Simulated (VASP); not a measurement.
# MoS2 in VASP: single point with PBE

Aim: the single point of MoS2 with PBE.

Everything below comes from runs of VASP 6.6.1. Logs are shortened: lines on timing, memory, paths and dates and some standing lists are left out, and cuts for length are marked.

## Step 1: The cell of the first run

The cell holds a slab with vacuum, 6 atoms: a = 3.172 Å, b = 3.172 Å, c = 43.380 Å, α = 90.00°, β = 90.00°, γ = 120.00°.

## Step 2: Single point, PBE, non-collinear spin, zero start, spin-orbit coupling

The input, INCAR:

```
SYSTEM = MoS2
PREC = Accurate
ENCUT = 400
EDIFF = 1E-6
ISMEAR = 0
SIGMA = 0.01
LREAL = .False.
LASPH = .True.
NELM = 200
ALGO = Normal
ISIF = 2
LWAVE = .False.
LCHARG = .False.
LNONCOLLINEAR = .True.
MAGMOM = 0 0 0 0 0 0 0 0 0 0 0 0 0 0 0 0 0 0
LORBIT = 11
LSORBIT = .True.
GGA_COMPAT = .False.
LORBMOM = .True.
LMAXMIX = 4
LDIPOL = .True.
IDIPOL = 3
DIPOL = 0.5 0.5 0.323
GGA = PE
NBANDS = 68
NELMDL = -8
```

The input, KPOINTS:

```
regular mesh
0
Gamma
  6 6 1
  0 0 0
```

The input, POSCAR:

```
MoS2
1.0
    3.1715141901      0.0000000000      0.0000000000
   -1.5857570950      2.7466118570      0.0000000000
    0.0000000000      0.0000000000     43.3800358432
Mo S
2 4
Direct
    0.3333333333      0.6666666667      0.2440301888
    0.3333333333      0.6666666667      0.4014280146
    0.6666666667      0.3333333333      0.2799012005
    0.6666666667      0.3333333333      0.2081632345
    0.6666666667      0.3333333333      0.4372949689
    0.6666666667      0.3333333333      0.3655570029
```

Potentials or basis: VASP PAW PBE potentials, release 64 (Mo_sv, S).

On the command line:

```sh
$ cat potpaw_PBE.64/Mo_sv/POTCAR potpaw_PBE.64/S/POTCAR > POTCAR
$ mpirun -np 1 vasp_ncl > vasp.out
```

OUTCAR:

```text
SYSTEM = MoS2
   PREC = Accurate
   ENCUT = 400
   EDIFF = 1E-6
   ISMEAR = 0
   LREAL = .False.
   LASPH = .True.
   NELM = 200
   ISIF = 2
   LNONCOLLINEAR = .True.
   LORBIT = 11
   LSORBIT = .True.
   GGA = PE
   NELMDL = -8

 ion  position               nearest neighbor table
   1  0.333  0.667  0.244-   4 2.40   4 2.40   4 2.40   3 2.40   3 2.40   3 2.40
   2  0.333  0.667  0.401-   5 2.40   5 2.40   5 2.40   6 2.40   6 2.40   6 2.40
   3  0.667  0.333  0.280-   1 2.40   1 2.40   1 2.40
   4  0.667  0.333  0.208-   1 2.40   1 2.40   1 2.40
   5  0.667  0.333  0.437-   2 2.40   2 2.40   2 2.40
   6  0.667  0.333  0.366-   2 2.40   2 2.40   2 2.40

  LATTYP: Found a hexagonal cell.
 ALAT       =     3.1715141901
 C/A-ratio  =    13.6780204164

  Lattice vectors:

 A1 = (   3.1715141901,   0.0000000000,   0.0000000000)
 A2 = (  -1.5857570950,   2.7466118570,   0.0000000000)
 A3 = (   0.0000000000,   0.0000000000,  43.3800358432)

Analysis of symmetry for initial positions (statically):
=====================================================================
 Subroutine PRICEL returns:
 Original cell was already a primitive cell.

 Routine SETGRP: Setting up the symmetry group for a
 hexagonal supercell.

 Subroutine GETGRP returns: Found 12 space group operations
 (whereof  6 operations were pure point group operations)
 out of a pool of 24 trial point group operations.

The static configuration has the point symmetry C_3v.
 The point group associated with its full space group is D_3h.

Analysis of symmetry for dynamics (positions and initial velocities):
=====================================================================
 Subroutine PRICEL returns:
 Original cell was already a primitive cell.

 Routine SETGRP: Setting up the symmetry group for a
 hexagonal supercell.

 Subroutine GETGRP returns: Found 12 space group operations
 (whereof  6 operations were pure point group operations)
 out of a pool of 24 trial point group operations.

The dynamic configuration has the point symmetry C_3v.
 The point group associated with its full space group is D_3h.

Analysis of structural, dynamic, and magnetic symmetry:
=====================================================================
 Subroutine PRICEL returns:
 Original cell was already a primitive cell.

 Routine SETGRP: Setting up the symmetry group for a
 hexagonal supercell.

 Subroutine GETGRP returns: Found 12 space group operations
 (whereof  6 operations were pure point group operations)
 out of a pool of 24 trial point group operations.

The overall configuration has the point symmetry C_3v.
 The point group associated with its full space group is D_3h.

 Subroutine INISYM returns: Found 12 space group operations
 (whereof  6 operations are pure point group operations),
 and found     1 'primitive' translations

----------------------------------------------------------------------------------------

                                     Primitive cell

  volume of cell :     377.8800

  direct lattice vectors                    reciprocal lattice vectors
     3.171514190  0.000000000  0.000000000     0.315306803  0.182042468  0.000000000
    -1.585757095  2.746611857  0.000000000     0.000000000  0.364084935  0.000000000
     0.000000000  0.000000000 43.380035843     0.000000000  0.000000000  0.023052079

  length of vectors
     3.171514190  3.171514190 43.380035843     0.364084935  0.364084935  0.023052079

  position of ions in fractional coordinates (direct lattice)
     0.333333333  0.666666667  0.244030189
     0.333333333  0.666666667  0.401428015
     0.666666667  0.333333333  0.279901200
     0.666666667  0.333333333  0.208163234
     0.666666667  0.333333333  0.437294969
     0.666666667  0.333333333  0.365557003

  ion indices of the primitive-cell ions
   primitive index   ion index
                 1           1
                 2           2
[... 128 lines left out ...]
      5     -38.7921      1.00000
      6     -38.7921      1.00000
[... 659 lines left out ...]
     63       1.3352      0.00000
     64       1.4762      0.00000
 [bands above 64 left out]

------------------------ aborting loop because EDIFF is reached ----------------------------------------

 vacuum level on the upper side and lower side of the slab       (xc-potential included)        -0.126        -0.125

  FORCE on cell =-STRESS in cart. coord.  units (eV):
  Direction    XX          YY          ZZ          XY          YZ          ZX
  --------------------------------------------------------------------------------------
  -------------------------------------------------------------------------------------
  Total        0.9887583      0.9887583      1.4072465      0.0000000      0.0000000      0.0000000
  in kB        4.1922470      4.1922470      5.9665997      0.0000000      0.0000000      0.0000000
  external PRESSURE =       4.7836979 kB  Pullay stress =       0.0000000 kB

 VOLUME and BASIS-vectors are now :
 -----------------------------------------------------------------------------
  energy-cutoff  :      400.00
  volume of cell :      377.88
      direct lattice vectors                 reciprocal lattice vectors
     3.171514190  0.000000000  0.000000000     0.315306803  0.182042468  0.000000000
    -1.585757095  2.746611857  0.000000000     0.000000000  0.364084935  0.000000000
     0.000000000  0.000000000 43.380035843     0.000000000  0.000000000  0.023052079

 POSITION                                       TOTAL-FORCE (eV/Angst)
 -----------------------------------------------------------------------------------
     -0.00000      1.83107     10.58604        -0.000000      0.000000     -0.011867
     -0.00000      1.83107     17.41396        -0.000000      0.000000      0.011867
      1.58576      0.91554     12.14212         0.000000      0.000000      0.137172
      1.58576      0.91554      9.03013         0.000000     -0.000000     -0.209424
      1.58576      0.91554     18.96987         0.000000     -0.000000      0.209424
      1.58576      0.91554     15.85788         0.000000      0.000000     -0.137172
 -----------------------------------------------------------------------------------
    total drift:                                0.000000     -0.000000      0.000007

  FREE ENERGIE OF THE ION-ELECTRON SYSTEM (eV)
  ---------------------------------------------------
  free  energy   TOTEN  =       -43.8659628558 eV

  energy  without entropy=      -43.8659628558  energy(sigma->0) =      -43.86596286

 vacuum level on the upper side and lower side of the slab         3.506         3.506

 orbital moment (x)

 # of ion     p       d       tot
 ----------------------------------------
  1        -0.000  -0.000  -0.000
  2         0.000   0.000   0.000
  3         0.000   0.000   0.000
  4        -0.000   0.000  -0.000
  5         0.000   0.000   0.000
  6        -0.000   0.000  -0.000
 ----------------------------------------
           -0.000  -0.000  -0.000

 orbital moment (y)

 # of ion     p       d       tot
 ----------------------------------------
  1         0.000  -0.000  -0.000
  2        -0.000  -0.000  -0.000
  3        -0.000   0.000  -0.000
  4         0.000   0.000   0.000
  5        -0.000   0.000  -0.000
  6         0.000   0.000   0.000
 ----------------------------------------
           -0.000  -0.000  -0.000

 orbital moment (z)

 # of ion     p       d       tot
 ----------------------------------------
  1         0.000   0.000   0.000
  2         0.000   0.000   0.000
  3         0.000   0.000   0.000
  4         0.000   0.000   0.000
  5         0.000   0.000   0.000
  6         0.000   0.000   0.000
 ----------------------------------------
            0.000   0.000   0.000

 Spin-Orbit-Coupling matrix elements

 Ion:    1  E_soc:     -0.1914673
 l=   1
     0.0000000    -0.0293610    -0.0293963
    -0.0293610     0.0000000    -0.0293610
    -0.0293963    -0.0293610     0.0000000
 l=   2
     0.0000000    -0.0004804     0.0000000    -0.0004804    -0.0021393
    -0.0004804     0.0000000    -0.0015740    -0.0004067    -0.0004804
     0.0000000    -0.0015740     0.0000000    -0.0015740     0.0000000
    -0.0004804    -0.0004067    -0.0015740     0.0000000    -0.0004804
    -0.0021393    -0.0004804     0.0000000    -0.0004804     0.0000000
 l=   3
     0.0000000     0.0000000     0.0000000     0.0000000     0.0000000     0.0000000     0.0000000
     0.0000000     0.0000000     0.0000000     0.0000000     0.0000000     0.0000000     0.0000000
     0.0000000     0.0000000     0.0000000     0.0000000     0.0000000     0.0000000     0.0000000
     0.0000000     0.0000000     0.0000000     0.0000000     0.0000000     0.0000000     0.0000000
[... 89 lines left out ...]
 l=   2
     0.0000000     0.0000000     0.0000000     0.0000000     0.0000000
     0.0000000     0.0000000     0.0000000     0.0000000     0.0000000
     0.0000000     0.0000000     0.0000000     0.0000000     0.0000000
     0.0000000     0.0000000     0.0000000     0.0000000     0.0000000
     0.0000000     0.0000000     0.0000000     0.0000000     0.0000000
 l=   3
     0.0000000     0.0000000     0.0000000     0.0000000     0.0000000     0.0000000     0.0000000
     0.0000000     0.0000000     0.0000000     0.0000000     0.0000000     0.0000000     0.0000000
     0.0000000     0.0000000     0.0000000     0.0000000     0.0000000     0.0000000     0.0000000
     0.0000000     0.0000000     0.0000000     0.0000000     0.0000000     0.0000000     0.0000000
     0.0000000     0.0000000     0.0000000     0.0000000     0.0000000     0.0000000     0.0000000
     0.0000000     0.0000000     0.0000000     0.0000000     0.0000000     0.0000000     0.0000000
     0.0000000     0.0000000     0.0000000     0.0000000     0.0000000     0.0000000     0.0000000

 total charge

# of ion       s       p       d       tot
------------------------------------------
    1        2.292   6.225   3.950  12.467
    2        2.292   6.225   3.950  12.467
    3        1.364   2.343   0.000   3.707
    4        1.363   2.342   0.000   3.705
    5        1.363   2.342   0.000   3.705
    6        1.364   2.343   0.000   3.707
--------------------------------------------------
tot         10.038  21.819   7.900  39.758

 magnetization (x)

# of ion       s       p       d       tot
------------------------------------------
    1        0.000   0.000   0.000   0.000
    2       -0.000  -0.000  -0.000  -0.000
    3        0.000   0.000   0.000   0.000
    4        0.000   0.000   0.000   0.000
    5        0.000   0.000   0.000   0.000
    6        0.000  -0.000   0.000  -0.000
--------------------------------------------------
tot          0.000  -0.000   0.000   0.000

 magnetization (y)

# of ion       s       p       d       tot
------------------------------------------
    1        0.000   0.000   0.000   0.000
    2        0.000   0.000   0.000   0.000
    3       -0.000   0.000   0.000  -0.000
    4        0.000   0.000   0.000   0.000
    5       -0.000   0.000   0.000  -0.000
    6        0.000   0.000   0.000   0.000
--------------------------------------------------
tot         -0.000   0.000   0.000  -0.000

 magnetization (z)

# of ion       s       p       d       tot
------------------------------------------
    1        0.000  -0.000  -0.000  -0.000
    2        0.000  -0.000   0.000   0.000
    3       -0.000  -0.000   0.000  -0.000
    4        0.000  -0.000   0.000  -0.000
    5        0.000  -0.000   0.000  -0.000
    6        0.000  -0.000   0.000  -0.000
--------------------------------------------------
tot          0.000  -0.000   0.000  -0.000
```

It took 23 min on 1 thread of AMD EPYC 7R13, shared host; peak memory 1.1 GiB.

What came out:

```
Free energy                                           : -43.8660 eV
Largest force                                         : 0.209 eV/Å
Net moment                                            : 0.00 μB per cell
Valence electrons inside the program's atomic spheres : Mo 12.47; S 3.71
```

Forces in eV/Å, atoms in the order of the input:
```
Mo   0.000  0.000 -0.012
Mo   0.000  0.000  0.012
S    0.000  0.000  0.137
S    0.000  0.000 -0.209
S    0.000  0.000  0.209
S    0.000  0.000 -0.137
```

Moments on the atoms (μB; x, y, z):
```
Mo  0.00 0.00 0.00
Mo  0.00 0.00 0.00
S   0.00 0.00 0.00
S   0.00 0.00 0.00
S   0.00 0.00 0.00
S   0.00 0.00 0.00
```

Caveat: the k points lie up to 0.38 Å⁻¹ apart.
